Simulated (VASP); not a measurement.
Here is a VASP 6.6.1 calculation.

POSCAR

```
PbSe
1.0
    0.0000000000      3.1195524477      3.1195524477
    3.1195524477      0.0000000000      3.1195524477
    3.1195524477      3.1195524477      0.0000000000
Pb Se
1 1
Direct
    0.0000000000      0.0000000000      0.0000000000
    0.5000000000      0.5000000000      0.5000000000
```

The input INCAR.step1:

```
PREC = Accurate
ENCUT = 550
ISMEAR = 0
SIGMA = 0.02
LREAL = False
LASPH = True
NELM = 120
NBANDS = 17
GGA = PE
ALGO = Normal
EDIFF = 1E-5
LWAVE = True
LCHARG = False
GGA_COMPAT = False
```

File INCAR.step2:

```
PREC = Accurate
ENCUT = 550
EDIFF = 1E-6
ISMEAR = 0
SIGMA = 0.02
LREAL = False
LASPH = True
NELM = 120
ALGO = Normal
ISIF = 2
LWAVE = False
LCHARG = False
METAGGA = R2SCAN
LMIXTAU = True
NBANDS = 17
ISTART = 1
GGA_COMPAT = False
```

KPOINTS

```
regular mesh
0
Gamma
  10 10 10
```

Potentials or basis: VASP PAW PBE potentials, release 64 (Pb_d, Se).

Command:

```bash
$ cat potpaw_PBE.64/Pb_d/POTCAR potpaw_PBE.64/Se/POTCAR > POTCAR
$ cp INCAR.step1 INCAR
$ mpirun -np 1 vasp_std > vasp.out
$ cp INCAR.step2 INCAR
$ mpirun -np 1 vasp_std > vasp.out
```

(1) Estimate the band gap on the k mesh.

(2) Predict the pressure.

Answers

(1) 0.76 eV.

(2) -1.4 GPa.

Caveat: the PAW data sets were made with another functional, which shifts forces and pressure a little; spin-orbit coupling is left out, which moves the levels of the heavy elements.

Time and hardware: the r2SCAN single point behind this (2 atoms in its input) took 3.9 min of wall time on one MPI rank of Intel Xeon (Emerald Rapids). The host was shared, so the time is rough.
